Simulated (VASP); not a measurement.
# As (I4_1/amd) in VASP: single point with PBE

Aim: the single point of As with PBE.

Everything below comes from runs of VASP 6.6.1. Logs are shortened: lines on timing, memory, paths and dates and some standing lists are left out, and cuts for length are marked.

### 1 The cell of the first run

It takes space group I4_1/amd (No. 141, tetragonal). The conventional cell has a = 3.282 Å, b = 3.282 Å, c = 11.625 Å, α = 90.00°, β = 90.00°, γ = 90.00°. Within 3.4 Å of As (site symmetry 2mm) lie 14 As at 2.52 to 3.34 Å.

The cell was generated, and may not be a known phase.

### 2 Single point, PBE

Contents of INCAR:

```
SYSTEM = As
PREC = Accurate
ENCUT = 500
EDIFF = 1E-6
ISMEAR = 0
SIGMA = 0.1
LREAL = .FALSE.
LASPH = .TRUE.
NELM = 120
ALGO = Normal
ISIF = 2
LWAVE = .FALSE.
LCHARG = .FALSE.
GGA = PE
NBANDS = 18
GGA_COMPAT = .FALSE.
```

Contents of KPOINTS:

```
regular mesh
0
G
  8 8 8
  0 0 0
```

Contents of POSCAR:

```
As
1.0
   -1.6408486100      1.6408486100      5.8123884400
    1.6408486100     -1.6408486100      5.8123884400
    1.6408486100      1.6408486100     -5.8123884400
As
4
Direct
    0.7924530000      0.7924530000      0.0000000000
    0.5424530000      0.0424530000      0.5000000000
    0.9575470000      0.4575470000      0.5000000000
    0.2075470000      0.2075470000      0.0000000000
```

Potentials or basis: VASP PAW PBE potentials, release 64 (As).

Run with:

```bash
> cat potpaw_PBE.64/As/POTCAR > POTCAR
> mpirun -np 1 vasp_std > vasp.out
```

OUTCAR:

```text
SYSTEM = As
   PREC = Accurate
   ENCUT = 500
   EDIFF = 1E-6
   ISMEAR = 0
   LREAL = .FALSE.
   LASPH = .TRUE.
   NELM = 120
   ISIF = 2
   GGA = PE

 ion  position               nearest neighbor table
   1  0.792  0.792  0.000-   4 2.52   4 2.52   4 2.52   4 2.52   3 2.53   3 2.53
   2  0.542  0.042  0.500-   3 2.52   3 2.52   3 2.52   3 2.52   4 2.53   4 2.53
   3  0.958  0.458  0.500-   2 2.52   2 2.52   2 2.52   2 2.52   1 2.53   1 2.53
   4  0.208  0.208  0.000-   1 2.52   1 2.52   1 2.52   1 2.52   2 2.53   2 2.53

  LATTYP: Found a body centered tetragonal cell.
 ALAT       =     3.2816972200
 C/A-ratio  =     3.5423063435

  Lattice vectors:

 A1 = (  -1.6408486100,   1.6408486100,   5.8123884400)
 A2 = (   1.6408486100,  -1.6408486100,   5.8123884400)
 A3 = (   1.6408486100,   1.6408486100,  -5.8123884400)

Analysis of symmetry for initial positions (statically):
=====================================================================
 Subroutine PRICEL returns:
 Original cell was already a primitive cell.

 Routine SETGRP: Setting up the symmetry group for a
 body centered tetragonal supercell.

 Subroutine GETGRP returns: Found 16 space group operations
 (whereof  8 operations were pure point group operations)
 out of a pool of 16 trial point group operations.

The static configuration has the point symmetry D_2d.
 The point group associated with its full space group is D_4h.

Analysis of symmetry for dynamics (positions and initial velocities):
=====================================================================
 Subroutine PRICEL returns:
 Original cell was already a primitive cell.

 Routine SETGRP: Setting up the symmetry group for a
 body centered tetragonal supercell.

 Subroutine GETGRP returns: Found 16 space group operations
 (whereof  8 operations were pure point group operations)
 out of a pool of 16 trial point group operations.

The dynamic configuration has the point symmetry D_2d.
 The point group associated with its full space group is D_4h.

 Subroutine INISYM returns: Found 16 space group operations
 (whereof  8 operations are pure point group operations),
 and found     1 'primitive' translations

----------------------------------------------------------------------------------------

                                     Primitive cell

  volume of cell :      62.5967

  direct lattice vectors                    reciprocal lattice vectors
    -1.640848610  1.640848610  5.812388440     0.000000000  0.304720373  0.086023156
     1.640848610 -1.640848610  5.812388440     0.304720373  0.000000000  0.086023156
     1.640848610  1.640848610 -5.812388440     0.304720373  0.304720373  0.000000000

  length of vectors
     6.258484457  6.258484457  6.258484457     0.316629893  0.316629893  0.430939684

  position of ions in fractional coordinates (direct lattice)
     0.792453000  0.792453000  0.000000000
     0.542453000  0.042453000  0.500000000
     0.957547000  0.457547000  0.500000000
     0.207547000  0.207547000  0.000000000

  ion indices of the primitive-cell ions
   primitive index   ion index
                 1           1
                 2           2
                 3           3
                 4           4

----------------------------------------------------------------------------------------

 KPOINTS: regular mesh

Automatic generation of k-mesh.
 Grid dimensions read from file:
 generate k-points for:    8    8    8

 Generating k-lattice:

  Cartesian coordinates                     Fractional coordinates (reciprocal lattice)
     0.000000000  0.038090047  0.010752895     0.125000000  0.000000000 -0.000000000
     0.038090047  0.000000000  0.010752895     0.000000000  0.125000000 -0.000000000
     0.038090047  0.038090047  0.000000000     0.000000000  0.000000000  0.125000000

  Length of vectors
     0.039578737  0.039578737  0.053867460

  Shift w.r.t. Gamma in fractional coordinates (k-lattice)
     0.000000000  0.000000000  0.000000000

 Subroutine IBZKPT returns following result:
 ===========================================

 Found     59 irreducible k-points:

 Following reciprocal coordinates:
            Coordinates               Weight
  0.000000  0.000000  0.000000      1.000000
  0.125000  0.000000  0.000000      8.000000
  0.250000  0.000000  0.000000      8.000000
  0.375000  0.000000 -0.000000      8.000000
  0.500000  0.000000  0.000000      4.000000
  0.125000  0.125000  0.000000      8.000000
[... 16 lines left out ...]
  0.250000  0.125000  0.125000     16.000000
  0.375000  0.125000  0.125000      8.000000
 [... further k-points ...]
   k-points           NKPTS =     59   k-points in BZ     NKDIM =     59   number of bands    NBANDS=     18
   number of dos      NEDOS =    301   number of ions     NIONS =      4
   total plane-waves  NPLWV = 110592
   dimension x,y,z NGX =    48 NGY =   48 NGZ =   48
   dimension x,y,z NGXF=    96 NGYF=   96 NGZF=   96
   ions per type =               4
   NGX,Y,Z   is equivalent  to a cutoff of  12.75, 12.75, 12.75 a.u.
   NGXF,Y,Z  is equivalent  to a cutoff of  25.50, 25.50, 25.50 a.u.
 SYSTEM =  As
   PREC   = accura    normal or accurate (medium, high low for compatibility)
   ISTART =      0    job   : 0-new  1-cont  2-samecut
   ICHARG =      2    charge: 1-file 2-atom 10-const
   ISPIN  =      1    spin polarized calculation?
   LNONCOLLINEAR =      F non collinear calculations
   LSORBIT =      F    spin-orbit coupling
   LASPH  =      T    aspherical Exc in radial PAW
   ENCUT  =  500.0 eV  36.75 Ry    6.06 a.u.  11.41 11.41 11.41*2*pi/ulx,y,z
   NELM   =    120;   NELMIN=  2; NELMDL= -5     # of ELM steps
   EDIFF  = 0.1E-05   stopping-criterion for ELM
   LREAL  =      F    real-space projection
   EDIFFG = 0.1E-04   stopping-criterion for IOM
   NSW    =      0    number of steps for IOM
   IBRION =     -1    ionic relax: 0-MD 1-quasi-New 2-CG
   NFREE  =      0    steps in history (QN), initial steepest desc. (CG)
   ISIF   =      2    stress and relaxation
   ISYM   =      2    0-nonsym 1-usesym 2-fastsym
   POTIM  = 0.5000    time-step for ionic-motion
   TEBEG  =    0.0;   TEEND  =   0.0 temperature during run
   PSTRESS=    0.0 pullay stress
   NELECT =      20.0000    total number of electrons
   NUPDOWN=      -1.0000    fix difference up-down
   EMIN   =  10.00;   EMAX   =-10.00  energy-range for DOS
   EFERMI =   0.00;   METHOD = LEGACY
   ISMEAR =     0;   SIGMA  =   0.10  broadening in eV -4-tet -1-fermi 0-gaus
   EFERMI_NEDOS =   21; number of points for ismear=-14 and -15
   IALGO  =     38    algorithm
   IMIX   =      4    mixing-type and parameters
     AMIX     =   0.40;   BMIX     =  1.00
     AMIX_MAG =   1.60;   BMIX_MAG =  1.00
  volume/ion in A,a.u.               =      15.65       105.61
  Fermi-wavevector in a.u.,A,eV,Ry     =   1.119183  2.114948 17.042245  1.252570
  Thomas-Fermi vector in A             =   2.255820
   LORBIT       =      0    0 simple, 1 ext, 2 COOP (PROOUT), +10 PAW based schemes
   GGA     = PE    functional components
   LHFCALC =     F    Hartree Fock is set to
   AEXX    =    0.0000 exact exchange contribution
   IVDW    =     0    specifies the selected vdW correction
   LEPSILON=     F    determine dielectric tensor
   LRPA    =     F    only Hartree local field effects (RPA)
 non-spin polarized calculation
 Gauss-broadening in eV      SIGMA  =   0.10
  energy-cutoff  :      500.00
  volume of cell :       62.60
 maximum number of plane-waves:      1611
 NGX is ok and might be reduce to    48

 number of electron      20.0000000 magnetization

 Free energy of the ion-electron system (eV)
  ---------------------------------------------------
  ext. energy  EPLUGINS =         0.00000000
  ---------------------------------------------------
  free energy    TOTEN  =       -15.56427072 eV

  energy without entropy =      -15.55452851  energy(sigma->0) =      -15.55939961

 E-fermi :   8.9252     XC(G=0): -11.5196

 val. band max:        8.8919014468   @ k =   0.1250   0.0000   0.0000
 cond. band min:       8.9415391637   @ k =  -0.1250   0.2500   0.1250
 fundamental gap:      0.0496377169
 Fermi energy:         8.9251874085

 k-point     1 :       0.0000    0.0000    0.0000
  band No.  band energies     occupation
      1      -8.5343      2.00000
      2      -5.3342      2.00000
      3      -3.0175      2.00000
      4       4.7111      2.00000
      5       5.5503      2.00000
      6       5.5503      2.00000
[... 10 lines left out ...]
     17      15.0002      0.00000
     18      16.3799      0.00000

 k-point     2 :       0.1250    0.0000    0.0000
  band No.  band energies     occupation
      1      -8.3095      2.00000
      2      -5.2215      2.00000
      3      -2.7721      2.00000
      4       2.6085      2.00000
      5       3.8653      2.00000
      6       5.6384      2.00000
[... 10 lines left out ...]
     17      14.9116      0.00000
     18      16.7820      0.00000

 k-point     3 :       0.2500    0.0000    0.0000
  band No.  band energies     occupation
      1      -7.6405      2.00000
      2      -4.8541      2.00000
      3      -2.2943      2.00000
      4       0.1170      2.00000
      5       1.8737      2.00000
      6       6.0687      2.00000
[... 10 lines left out ...]
     17      15.6978      0.00000
     18      16.4930      0.00000

 k-point     4 :       0.3750    0.0000   -0.0000
  band No.  band energies     occupation
      1      -6.5605      2.00000
      2      -4.2436      2.00000
      3      -2.9324      2.00000
      4      -1.5004      2.00000
      5       1.3723      2.00000
      6       4.8451      2.00000
[... 375 lines left out ...]
      4       0.0406      2.00000
      5       2.1127      2.00000
      6       2.6594      2.00000
[... 10 lines left out ...]
     17      15.7238      0.00000
     18      17.2968      0.00000

 k-point    23 :       0.2500    0.1250    0.1250
  band No.  band energies     occupation
      1      -5.7355      2.00000
      2      -3.4870      2.00000
      3      -2.2290      2.00000
      4      -1.0319      2.00000
      5       1.7561      2.00000
      6       2.4825      2.00000
[... 10 lines left out ...]
     17      16.6482      0.00000
     18      18.4574      0.00000

 k-point    24 :       0.3750    0.1250    0.1250
  band No.  band energies     occupation
      1      -4.6828      2.00000
      2      -3.6610      2.00000
      3      -2.7878      2.00000
      4      -1.5377      2.00000
      5       2.0785      2.00000
      6       3.0442      2.00000
[... 10 lines left out ...]
     17      17.4735      0.00000
     18      18.8043      0.00000

 [... further k-points ...]

------------------------ aborting loop because EDIFF is reached ----------------------------------------

  FORCE on cell =-STRESS in cart. coord.  units (eV):
  Direction    XX          YY          ZZ          XY          YZ          ZX
  --------------------------------------------------------------------------------------
  -------------------------------------------------------------------------------------
  Total       14.2513046     14.2513046     15.8467673      0.0000000      0.0000000      0.0000000
  in kB      364.7653327    364.7653327    405.6015580      0.0000000      0.0000000      0.0000000
  external PRESSURE =     378.3774078 kB  Pullay stress =       0.0000000 kB

 VOLUME and BASIS-vectors are now :
 -----------------------------------------------------------------------------
  energy-cutoff  :      500.00
  volume of cell :       62.60
      direct lattice vectors                 reciprocal lattice vectors
    -1.640848610  1.640848610  5.812388440     0.000000000  0.304720373  0.086023156
     1.640848610 -1.640848610  5.812388440     0.304720373  0.000000000  0.086023156
     1.640848610  1.640848610 -5.812388440     0.304720373  0.304720373  0.000000000

 POSITION                                       TOTAL-FORCE (eV/Angst)
 -----------------------------------------------------------------------------------
      0.00000      0.00000      9.21209        -0.000000      0.000000     -0.139626
      0.00000      1.64085      0.49351         0.000000     -0.000000     -0.139626
     -0.00000      1.64085      5.31888         0.000000     -0.000000      0.139626
      0.00000      0.00000      2.41269        -0.000000      0.000000      0.139626
 -----------------------------------------------------------------------------------
    total drift:                               -0.000000      0.000000     -0.000000

  FREE ENERGIE OF THE ION-ELECTRON SYSTEM (eV)
  ---------------------------------------------------
  free  energy   TOTEN  =       -15.5642707216 eV

  energy  without entropy=      -15.5545285078  energy(sigma->0) =      -15.55939961
```

It took 93 s on 1 thread of Intel Xeon 8481C, shared host; peak memory 0.32 GiB.

What came out:

```
Free energy            : -15.5643 eV
Pressure               : 37.8 GPa
Largest force          : 0.140 eV/Å
Band gap on the k mesh : zero (bands 10 and 11 overlap by 2.74 eV)
```

Forces on the atoms (eV/Å):
```
As   0.000  0.000 -0.140
As   0.000  0.000 -0.140
As   0.000  0.000  0.140
As   0.000  0.000  0.140
```

Levels at points of the mesh, in eV from the Fermi level:
| k point | band 6 | band 7 | band 8 | band 9 | band 10 | band 11 | band 12 | band 13 | band 14 | band 15 |
| --- | --- | --- | --- | --- | --- | --- | --- | --- | --- | --- |
| (0.00, 0.00, 0.00) | -3.37 | -3.05 | -3.05 | -1.99 | -1.74 | 1.03 | 2.61 | 3.84 | 4.83 | 4.83 |
| (0.50, 0.00, 0.00) | -5.79 | -1.63 | -1.40 | 0.03 | 0.13 | 0.66 | 2.01 | 2.80 | 3.44 | 3.59 |
| (0.50, 0.50, 0.00) | -7.68 | -6.73 | -6.73 | -3.55 | -3.55 | 0.12 | 0.12 | 1.45 | 1.45 | 7.61 |
| (0.50, 0.50, 0.50) | -4.22 | -1.90 | -1.90 | -1.39 | -1.39 | 2.16 | 2.16 | 2.84 | 2.84 | 3.55 |

Caveat: the cell stands under pressure.

The gap in the log of VASP goes by the Fermi energy; the results here count the filled bands.